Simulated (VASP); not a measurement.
Set up this calculation in VASP 6.6.1, as the native input.

- Task: single point
- Functional: PBE
- Potentials or basis: VASP PAW PBE potentials, release 64 (Ti_sv, H)
- Cutoff: 520 eV
- k mesh: 4 × 4 × 4, shifted
- Occupations: gaussian, width 0.1 eV
- Spin: no spin polarisation
- Dipole correction: no
- Further INCAR settings: LREAL = Auto; ALGO = Normal; EDIFF = 1e-06; NBANDS = 124

The structure of Ti18H (a cell with a defect) lies in POSCAR:

```
Ti18H
1.0
    2.2897681504     -3.9659947741      5.6643452958
    2.2897681504      3.9659947741      5.6643452958
   -4.5795363009      0.0000000000      5.6643452958
Ti H
18 1
Direct
    0.3264896884      0.3365073516      0.3365047037
    0.4984231298      0.5008333700      0.5008314285
    0.6676098920      0.6661799859      0.6661771807
    0.8333744107      0.8337778404      0.8337761458
    1.0125481109     -0.0061536853     -0.0061563214
    0.1649226373      0.1669513843      0.1669495587
    0.7511901933      0.4216083168      0.0815282707
    0.9171039694      0.5829888040      0.2493590137
    0.0840751755      0.7499494771      0.4166948269
    0.2486114954      0.9163783864      0.5829932447
    0.4161112188      0.0845916191      0.7506195355
    0.5821697337      0.2518432773      0.9117917526
    0.0840752809      0.4166970001      0.7499471985
    0.2486117221      0.5829949161      0.9163764884
    0.4161112932      0.7506215675      0.0845895128
    0.5821698766      0.9117933568      0.2518415302
    0.7511906544      0.0815301654      0.4216061375
    0.9171042558      0.2493605620      0.5829869692
    0.6348251979      0.1826168360      0.1826149372
```

These files were run (other wordings do the same):

INCAR

```
SYSTEM = Ti18H
  PREC = Accurate
  ENCUT = 520
  EDIFF = 1E-6
  ISMEAR = 0
  SIGMA = 0.1
  LREAL = Auto
  LASPH = .True.
  NELM = 100
  ALGO = Normal
  ISIF = 2
  LWAVE = .False.
  LCHARG = .False.
  GGA = PE
  NBANDS = 124
```

KPOINTS

```
Automatic mesh
0
Gamma
  4 4 4
  0.5 0.5 0.5
```

Potentials or basis: VASP PAW PBE potentials, release 64 (Ti_sv, H).

Launch:

```bash
$ cat potpaw_PBE.64/Ti_sv/POTCAR potpaw_PBE.64/H/POTCAR > POTCAR
$ mpirun -np 1 vasp_std > vasp.out
```

It gave:

The pressure is 0.5 GPa, the largest force is 0.088 eV/Å and the band gap on the k mesh is zero (an odd number of electrons rules out a gap without spin polarisation).

Wall time 71 min on 1 thread of Intel Xeon 8259CL, on a shared host, peak memory 0.69 GiB.
